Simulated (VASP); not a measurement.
Input of a VASP 6.6.1 run:

Contents of POSCAR:

```
Au
1.0
    0.0000000000      2.0620957260      2.0620957260
    2.0620957260      0.0000000000      2.0620957260
    2.0620957260      2.0620957260      0.0000000000
Au
1
Direct
    0.0000000000      0.0000000000      0.0000000000
```

The input INCAR.step1:

```
  PREC = Accurate
  ENCUT = 550
  ISMEAR = 0
  SIGMA = 0.1
  LREAL = False
  LASPH = True
  NELM = 120
  NBANDS = 12
  GGA = PE
  ALGO = Normal
  EDIFF = 1E-5
  LWAVE = True
  LCHARG = False
  GGA_COMPAT = False
```

INCAR.step2

```
  PREC = Accurate
  ENCUT = 550
  EDIFF = 1E-6
  ISMEAR = 0
  SIGMA = 0.1
  LREAL = False
  LASPH = True
  NELM = 120
  ALGO = Normal
  ISIF = 2
  LWAVE = False
  LCHARG = False
  METAGGA = R2SCAN
  LMIXTAU = True
  NBANDS = 12
  ISTART = 1
  GGA_COMPAT = False
```

File KPOINTS:

```
regular mesh
0
Gamma
  18 18 18
```

Potentials or basis: VASP PAW PBE potentials, release 64 (Au).

Run with:

```bash
$ cat potpaw_PBE.64/Au/POTCAR > POTCAR
$ cp INCAR.step1 INCAR
$ mpirun -np 1 vasp_std > vasp.out
$ cp INCAR.step2 INCAR
$ mpirun -np 1 vasp_std > vasp.out
```

**Question.** What does it give for the band gap on the k mesh?

**Answer.** Zero (an odd number of electrons rules out a gap without spin polarisation).

**Question.** Estimate the pressure.

**Answer.** 0.3 GPa.

Caveat: the PAW data sets were made with another functional, which shifts forces and pressure a little; spin-orbit coupling is left out, which moves the levels of the heavy elements.

Run time: the r2SCAN single point behind this took 90 s (wall time) on one MPI rank of Intel Xeon (Emerald Rapids). The host was shared with other jobs, which can slow a run.
